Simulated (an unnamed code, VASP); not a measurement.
## MnS: VASP beside the unnamed code

The input INCAR:

```
SYSTEM = MnS
  ALGO = Fast
  EDIFF = 1E-6
  ENCUT = 520
  GGA = CA
  ISIF = 2
  ISMEAR = -1
  ISPIN = 2
  LASPH = .TRUE.
  LCHARG = .TRUE.
  LDAU = .TRUE.
  LDAUJ = 0 0
  LDAUL = 2 -1
  LDAUPRINT = 1
  LDAUTYPE = 2
  LDAUU = 1 0
  LELF = .TRUE.
  LMAXMIX = 4
  LORBIT = 11
  LREAL = .FALSE.
  LVHAR = .TRUE.
  LWAVE = .FALSE.
  MAGMOM = 4 0
  NBANDS = 20
  NELM = 150
  PREC = Accurate
  SIGMA = 0.05
```

Contents of KPOINTS:

```
k-points
0
G
  9 9 9
  0 0 0
```

Contents of POSCAR:

```
MnS
1.0
    0.0000000000      2.6045000000      2.6045000000
    2.6045000000      0.0000000000      2.6045000000
    2.6045000000      2.6045000000      0.0000000000
Mn S
1 1
Direct
    0.0000000000      0.0000000000      0.0000000000
    0.5000000000      0.5000000000      0.5000000000
```

File input.yaml:

```yaml
crystal:
  lattice:
    - [0.0, 2.6045, 2.6045]
    - [2.6045, 0.0, 2.6045]
    - [2.6045, 2.6045, 0.0]
  atoms:
    - { symbol: Mn, position: [0.0, 0.0, 0.0], spin: 4.0 }
    - { symbol: S, position: [0.5, 0.5, 0.5] }
hamiltonian:
  xc: lda
  pseudopotentials: { kind: paw }
  hubbard: { sites: [{ species: Mn, l: d, u_eff: 1.0 }] }
magnetization:
  spin_polarized: true
kpoints:
  mp_grid: { grid: [9, 9, 9] }
  band_path:
    path:
      - [[0.0, 0.0, 0.0], [0.5, 0.0, 0.5], [0.5, 0.25, 0.75], [0.375, 0.375, 0.75], [0.0, 0.0, 0.0], [0.5, 0.5, 0.5], [0.625, 0.25, 0.625], [0.5, 0.25, 0.75], [0.5, 0.5, 0.5], [0.375, 0.375, 0.75]]
      - [[0.625, 0.25, 0.625], [0.5, 0.0, 0.5]]
    npoints: 14
scf:
  occupations: { method: fermi_dirac, width: 0.05 }
  n_extra_bands: 6
output:
  forces: true
  stress: true
  eigenvalues: true
  fatbands: true
```

Alike in both runs: functional LDA; k mesh 9 × 9 × 9; occupations fermi-dirac, width 0.05 eV; collinear spin; Hubbard terms Mn d U = 1.0 eV.

|  | VASP | unnamed code |
| --- | --- | --- |
| version | VASP 6.6.1 | unnamed code |
| potentials or method | VASP PAW LDA potentials, release 64 (Mn_pv, S) | unnamed-code PAW |
| plane-wave cutoff (eV) | 520 | 420 |
| valence electrons in the cell | 19 | 21 |
| task | single point | band structure |

```csv
,VASP,unnamed code,unnamed code less VASP
gap on the k mesh at the Fermi level (eV),none,none,-
pressure (GPa),-8.6,-7.7,+0.91
net moment per atom (μB),2.38,2.41,+0.026
size of the moment on the site where the two differ most (μB),0.11,0.16,+0.050
```

LDA's correlation is that of Perdew and Zunger in VASP and of Perdew and Wang (1992) in the unnamed code. Site moments also hang on the region over which each program counts them. The programs project onto different local orbitals, so the same U acts differently, and such runs can settle in different states. A gap of «none» marks a metal or a gap that the smearing closes. VASP's potentials hold 19 valence electrons a cell and the unnamed code's 21, so a difference there can come from the potentials and not from the codes.

Noted on the unnamed code's run: the magnetic or orbital state may not be the lowest.

How long it took:

|  | VASP | unnamed code |
| --- | --- | --- |
| wall time | not given | 5.6 s |
| run on | 1 core | 2 threads |
| processor | virtual AMD Turin | Arm Neoverse V1 |
| launch command | `mpirun -np 1 vasp_std > vasp.out` | `dft run input.yaml --threads 2 --pin off --max-ram 5120MiB --backend cpu --events-out ev --progress --plain --runs-dir out` |

Each run was timed once on a host shared with other jobs, which can slow it. A time includes anything else that the run computed. The unnamed code was a development build.
